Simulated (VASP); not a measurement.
Write the native input for VASP 6.6.1 that does the following.

```yaml
Task: single point
Functional: PBE
Dispersion: D3(BJ)
Potentials_or_basis: VASP PAW PBE potentials, release 64 (W_sv, S, Se)
Cutoff: 400 eV
k_mesh: 12 × 12 × 1
Occupations: gaussian, width 0.02 eV
Spin: no spin polarisation
Dipole_correction: yes
Further_INCAR_settings: ALGO = Normal; EDIFF = 1e-06; NBANDS = 20; NELMDL = -8
```

The structure of WSeS lies in POSCAR:

```
WSeS
1.0
    3.3070000000      0.0000000000      0.0000000000
   -1.6535000000      2.8639460103      0.0000000000
    0.0000000000      0.0000000000     32.0000000000
W S Se
1 1 1
Direct
    0.0000000000      0.0000000000      0.5017373861
    0.3333333333      0.6666666667      0.5482711738
    0.3333333333      0.6666666667      0.4498961738
```

One way to write it, as run:

INCAR

```
ALGO = Normal ; DIPOL = 0.5 0.5 0.500
EDIFF = 1E-6 ; ENCUT = 400
GGA = PE ; GGA_COMPAT = False
IDIPOL = 3 ; ISIF = 2
ISMEAR = 0 ; IVDW = 12
LASPH = True ; LCHARG = True
LDIPOL = True ; LELF = True
LREAL = False ; LVACPOTAV = True
LVHAR = True ; LWAVE = False
NBANDS = 20 ; NELM = 120
NELMDL = -8 ; PREC = Accurate
SIGMA = 0.02
```

KPOINTS

```
k-points
0
Gamma
  12 12 1
```

Potentials or basis: VASP PAW PBE potentials, release 64 (W_sv, S, Se).

Command:

```bash
$ cat potpaw_PBE.64/W_sv/POTCAR potpaw_PBE.64/S/POTCAR potpaw_PBE.64/Se/POTCAR > POTCAR
$ mpirun -np 1 vasp_std > vasp.out
```

Results of the run:

The largest force is 0.563 eV/Å. The band gap on the k mesh is 1.17 eV (least direct gap 1.43 eV). The dispersion energy per atom is -0.310 eV.

Caveat: spin-orbit coupling is left out, which moves the levels of the heavy elements.

Run time: 4.2 min on 1 thread of Intel Xeon 8481C, on a shared host, peak memory 0.38 GiB.
